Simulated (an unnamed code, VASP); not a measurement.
## One calculation of NbSeS, two programs

```
CELL_PARAMETERS angstrom
3.30982 0.00000 0.00000
-1.65491 2.86639 0.00000
0.00000 0.00000 32.00000
ATOMIC_POSITIONS crystal
Nb 0.00000 0.00000 0.50230
S 0.33333 0.66667 0.55025
Se 0.33333 0.66667 0.44745
```

Change from the starting cell: biaxial strain -0.020, atoms relaxed.

Alike in both runs: functional PBE; dispersion D3(BJ); k mesh 15 × 15 × 1; occupations gaussian, width 0.1 eV; no spin polarisation.

The unnamed code relaxed the structure, and its values are those at the end. VASP's run is a single point on that final structure, the one shown.

```csv
,VASP,unnamed code
version,VASP 6.6.1,unnamed code
potentials or method,"VASP PAW PBE potentials, release 64 (Nb_sv, S, Se), cutoff 400 eV","scalar-relativistic, plane waves, PAW"
valence electrons in the cell,25,35
```

```csv
,VASP,unnamed code,unnamed code less VASP
gap on the k mesh at the Fermi level (eV),none,none,-
rms of the force components (eV/Å),0.010,0.002,-0.0083
```

A gap of «none» marks a metal or a gap that the smearing closes. VASP's potentials hold 25 valence electrons a cell and the unnamed code's 35, so a difference there can come from the potentials and not from the codes. The unnamed code's warnings: stress scf threshold loose.
